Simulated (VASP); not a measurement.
# TiTl2Te3 (C2/m) in VASP: single point with PBE

Aim: the single point of TiTl2Te3 with PBE.

All numbers are computed with VASP 6.6.1; they aren't measurements. Logs are shortened: lines on timing, memory, paths and dates and some standing lists are left out, and cuts for length are marked.

**1. The cell of the first run**

The structure is monoclinic, space group C2/m (No. 12). The conventional cell has a = 7.572 Å, b = 12.962 Å, c = 8.215 Å, α = 90.00°, β = 107.42°, γ = 90.00°. Within 3.7 Å of Ti (site symmetry 2) lie 6 Te at 2.82 to 2.84 Å. Within 4.3 Å of Tl (site symmetry 2/m) lie 6 Te at 3.26 to 3.54 Å and 4 Tl at 4.23 Å. Within 4.3 Å of Tl (site symmetry 2) lie 6 Te at 3.30 to 3.59 Å and 3 Tl at 3.79 to 4.23 Å. Tl (site symmetry 2/m) has 6 Te at 3.22 to 3.31 Å and 6 Ti at 4.26 to 4.39 Å and 6 Tl at 4.52 to 4.68 Å within 4.7 Å. Within 3.7 Å of Te (site symmetry 1) lie 2 Ti at 2.83 to 2.84 Å and 4 Tl at 3.30 to 3.59 Å and 1 Te at 3.70 Å. Within 3.7 Å of Te (site symmetry m) lie 2 Ti at 2.82 Å and 4 Tl at 3.22 to 3.50 Å and 1 Te at 3.46 Å.

**2. Single point, PBE**

The input, INCAR:

```
ALGO = Fast ; EDIFF = 1E-7
ENCUT = 520 ; GGA = PE
ISIF = 2 ; ISMEAR = 0
LASPH = True ; LCHARG = False
LREAL = False ; LWAVE = False
NBANDS = 68 ; NELM = 60
PREC = Accurate ; SIGMA = 0.2
```

The input, KPOINTS:

```
k-points
0
Gamma
  3 3 3
```

The input, POSCAR:

```
TiTl2Te3
1.0
    3.7857671501     -6.4811818349      0.0258877445
    3.7857671501      6.4811818349      0.0258877445
   -2.5122911643      0.0000000000      7.8216439764
Ti Tl Te
2 4 6
Direct
    0.1714896980      0.8285103020      0.0000000000
    0.8285103020      0.1714896980      0.0000000000
    0.0000000000      0.0000000000      0.5000000000
    0.3538031462      0.6461968538      0.5000000000
    0.6461968538      0.3538031462      0.5000000000
    0.5000000000      0.5000000000      0.0000000000
    0.5705375523      0.9527641689      0.2077667126
    0.0472358311      0.4294624477      0.7922332874
    0.4294624477      0.0472358311      0.7922332874
    0.9527641689      0.5705375523      0.2077667126
    0.1819593459      0.1819593459      0.1873626432
    0.8180406541      0.8180406541      0.8126373568
```

Potentials or basis: VASP PAW PBE potentials, release 64 (Ti_sv, Tl_d, Te).

On the command line:

```sh
$ cat potpaw_PBE.64/Ti_sv/POTCAR potpaw_PBE.64/Tl_d/POTCAR potpaw_PBE.64/Te/POTCAR > POTCAR
$ mpirun -np 1 vasp_std > vasp.out
```

OUTCAR:

```text
EDIFF = 1E-7
   ENCUT = 520
   GGA = PE
   ISIF = 2
   ISMEAR = 0
   LASPH = True
   LREAL = False
   NELM = 60
   PREC = Accurate

 ion  position               nearest neighbor table
   1  0.171  0.829  0.000-  11 2.82  12 2.82   7 2.83   8 2.83   9 2.84  10 2.84
   2  0.829  0.171  0.000-  11 2.82  12 2.82   9 2.83  10 2.83   7 2.84   8 2.84
   3  0.000  0.000  0.500-  11 3.26  12 3.26   9 3.54  10 3.54   7 3.54   8 3.54
   4  0.354  0.646  0.500-   9 3.30  10 3.30  11 3.50  12 3.50   7 3.59   8 3.59   5 3.79
   5  0.646  0.354  0.500-   7 3.30   8 3.30  11 3.50  12 3.50   9 3.59  10 3.59   4 3.79
   6  0.500  0.500  0.000-  11 3.22  12 3.22   9 3.31  10 3.31   7 3.31   8 3.31
   7  0.571  0.953  0.208-   1 2.83   2 2.84   5 3.30   6 3.31   3 3.54   4 3.59
   8  0.047  0.429  0.792-   1 2.83   2 2.84   5 3.30   6 3.31   3 3.54   4 3.59
   9  0.429  0.047  0.792-   2 2.83   1 2.84   4 3.30   6 3.31   3 3.54   5 3.59
  10  0.953  0.571  0.208-   2 2.83   1 2.84   4 3.30   6 3.31   3 3.54   5 3.59
  11  0.182  0.182  0.187-   1 2.82   2 2.82   6 3.22   3 3.26  12 3.46   4 3.50   5 3.50
  12  0.818  0.818  0.813-   1 2.82   2 2.82   6 3.22   3 3.26  11 3.46   4 3.50   5 3.50

  LATTYP: Found a base centered monoclinic cell.
 ALAT       =     7.5717113231
 B/A-ratio  =     1.7119463641
 C/A-ratio  =     1.0849875876
 COS(beta)  =    -0.2992920518

  Lattice vectors:

 A1 = (   3.7857671501,  -6.4811818349,   0.0258877445)
 A2 = (   3.7857671501,   6.4811818349,   0.0258877445)
 A3 = (  -2.5122911643,   0.0000000000,   7.8216439764)

Analysis of symmetry for initial positions (statically):
=====================================================================
 Subroutine PRICEL returns:
 Original cell was already a primitive cell.

 Routine SETGRP: Setting up the symmetry group for a
 base centered monoclinic supercell.

 Subroutine GETGRP returns: Found  4 space group operations
 (whereof  4 operations were pure point group operations)
 out of a pool of  4 trial point group operations.

The static configuration has the point symmetry C_2h.

Analysis of symmetry for dynamics (positions and initial velocities):
=====================================================================
 Subroutine PRICEL returns:
 Original cell was already a primitive cell.

 Routine SETGRP: Setting up the symmetry group for a
 base centered monoclinic supercell.
[... 119 lines left out ...]
   TEBEG  =    0.0;   TEEND  =   0.0 temperature during run
   PSTRESS=    0.0 pullay stress
   NELECT =     112.0000    total number of electrons
   NUPDOWN=      -1.0000    fix difference up-down
   EMIN   =  10.00;   EMAX   =-10.00  energy-range for DOS
   EFERMI =   0.00;   METHOD = LEGACY
   ISMEAR =     0;   SIGMA  =   0.20  broadening in eV -4-tet -1-fermi 0-gaus
   EFERMI_NEDOS =   21; number of points for ismear=-14 and -15
   IALGO  =     68    algorithm
   IMIX   =      4    mixing-type and parameters
     AMIX     =   0.40;   BMIX     =  1.00
     AMIX_MAG =   1.60;   BMIX_MAG =  1.00
  volume/ion in A,a.u.               =      32.06       216.32
  Fermi-wavevector in a.u.,A,eV,Ry     =   1.085054  2.050454 16.018700  1.177341
  Thomas-Fermi vector in A             =   2.221158
   LORBIT       =      0    0 simple, 1 ext, 2 COOP (PROOUT), +10 PAW based schemes
   GGA     = PE    functional components
   LHFCALC =     F    Hartree Fock is set to
   AEXX    =    0.0000 exact exchange contribution
   IVDW    =     0    specifies the selected vdW correction
   LEPSILON=     F    determine dielectric tensor
   LRPA    =     F    only Hartree local field effects (RPA)
 non-spin polarized calculation
 RMM-DIIS sequential band-by-band and
 Gauss-broadening in eV      SIGMA  =   0.20
  energy-cutoff  :      520.00
  volume of cell :      384.67
 maximum number of plane-waves:     10382
   NGX = 27   NGY = 27   NGZ = 31

 number of electron     111.9999994 magnetization

 Free energy of the ion-electron system (eV)
  ---------------------------------------------------
  ext. energy  EPLUGINS =         0.00000000
  ---------------------------------------------------
  free energy    TOTEN  =       -49.12525586 eV

  energy without entropy =      -49.08023910  energy(sigma->0) =      -49.10274748

 E-fermi :   5.4755     XC(G=0):  -9.2034

 val. band max:        5.2091379537   @ k =   0.3333  -0.0000   0.3333
 cond. band min:       5.5573002837   @ k =   0.0000   0.0000   0.3333
 fundamental gap:      0.3481623300
 Fermi energy:         5.4754770735

 k-point     1 :       0.0000    0.0000    0.0000
  band No.  band energies     occupation
      1     -52.4654      2.00000
      2     -52.4651      2.00000
      3     -28.7172      2.00000
      4     -28.7161      2.00000
      5     -28.6969      2.00000
      6     -28.6941      2.00000
[... 699 lines left out ...]
     67       7.8189      0.00000
     68       7.8981      0.00000

------------------------ aborting loop because EDIFF is reached ----------------------------------------

  FORCE on cell =-STRESS in cart. coord.  units (eV):
  Direction    XX          YY          ZZ          XY          YZ          ZX
  --------------------------------------------------------------------------------------
  -------------------------------------------------------------------------------------
  Total        0.3874927      0.5229173      0.7256726      0.0000000      0.0000000      0.0216417
  in kB        1.6139315      2.1779837      3.0224722      0.0000000      0.0000000      0.0901392
  external PRESSURE =       2.2714625 kB  Pullay stress =       0.0000000 kB

 VOLUME and BASIS-vectors are now :
 -----------------------------------------------------------------------------
  energy-cutoff  :      520.00
  volume of cell :      384.67
      direct lattice vectors                 reciprocal lattice vectors
     3.785767150 -6.481181835  0.025887745     0.131784176 -0.077146424  0.042328726
     3.785767150  6.481181835  0.025887745     0.131784176  0.077146424  0.042328726
    -2.512291164  0.000000000  7.821643976    -0.000872347  0.000000000  0.127570165

 POSITION                                       TOTAL-FORCE (eV/Angst)
 -----------------------------------------------------------------------------------
      3.78577      4.25827      0.02589        -0.000000     -0.030444      0.000000
      3.78577     -4.25827      0.02589        -0.000000      0.030444      0.000000
     -1.25615      0.00000      3.91082        -0.000000      0.000000      0.000000
      2.52962      1.89506      3.93671        -0.000000     -0.007595      0.000000
      2.52962     -1.89506      3.93671        -0.000000      0.007595      0.000000
      3.78577      0.00000      0.02589        -0.000000      0.000000      0.000000
      5.24490      2.47728      1.66451        -0.013005     -0.011318      0.067848
     -0.18565      2.47728      6.20891         0.013005     -0.011318     -0.067848
     -0.18565     -2.47728      6.20891         0.013005      0.011318     -0.067848
      5.24490     -2.47728      1.66451        -0.013005      0.011318      0.067848
      0.90700      0.00000      1.47490         0.008516      0.000000      0.064443
      4.15224      0.00000      6.39851        -0.008516      0.000000     -0.064443
 -----------------------------------------------------------------------------------
    total drift:                                0.000000      0.000000     -0.000000

  FREE ENERGIE OF THE ION-ELECTRON SYSTEM (eV)
  ---------------------------------------------------
  free  energy   TOTEN  =       -49.1252558612 eV

  energy  without entropy=      -49.0802390966  energy(sigma->0) =      -49.10274748
```

Run time: 42 min. Hardware: 1 thread of Oxide Virtual Turin-like, shared host; peak memory 0.58 GiB.

What came out:

```
Free energy            : -49.1253 eV
Pressure               : 0.2 GPa
Largest force          : 0.070 eV/Å
Band gap on the k mesh : 0.12 eV
```

Forces on the atoms (eV/Å):
```
Ti   0.000 -0.030  0.000
Ti   0.000  0.030  0.000
Tl   0.000  0.000  0.000
Tl   0.000 -0.008  0.000
Tl   0.000  0.008  0.000
Tl   0.000  0.000  0.000
Te  -0.013 -0.011  0.068
Te   0.013 -0.011 -0.068
Te   0.013  0.011 -0.068
Te  -0.013  0.011  0.068
Te   0.009  0.000  0.064
Te  -0.009  0.000 -0.064
```

Stress tensor (GPa, compression positive):
```
0.16 0.00 0.01
0.00 0.22 0.00
0.01 0.00 0.30
```

Levels at points of the mesh, in eV from the valence-band top:
| k point | band 53 | band 54 | band 55 | band 56 | band 57 | band 58 | band 59 | band 60 |
| --- | --- | --- | --- | --- | --- | --- | --- | --- |
| (0.00, 0.00, 0.00) | -1.24 | -0.92 | -0.73 | -0.58 | 0.15 | 0.23 | 0.44 | 0.58 |

Caveat: the smearing spreads over this small gap; spin-orbit coupling is left out, which moves the levels of the heavy elements. A k mesh can miss the band edges.

The gap in the log of VASP goes by the Fermi energy; the results here count the filled bands.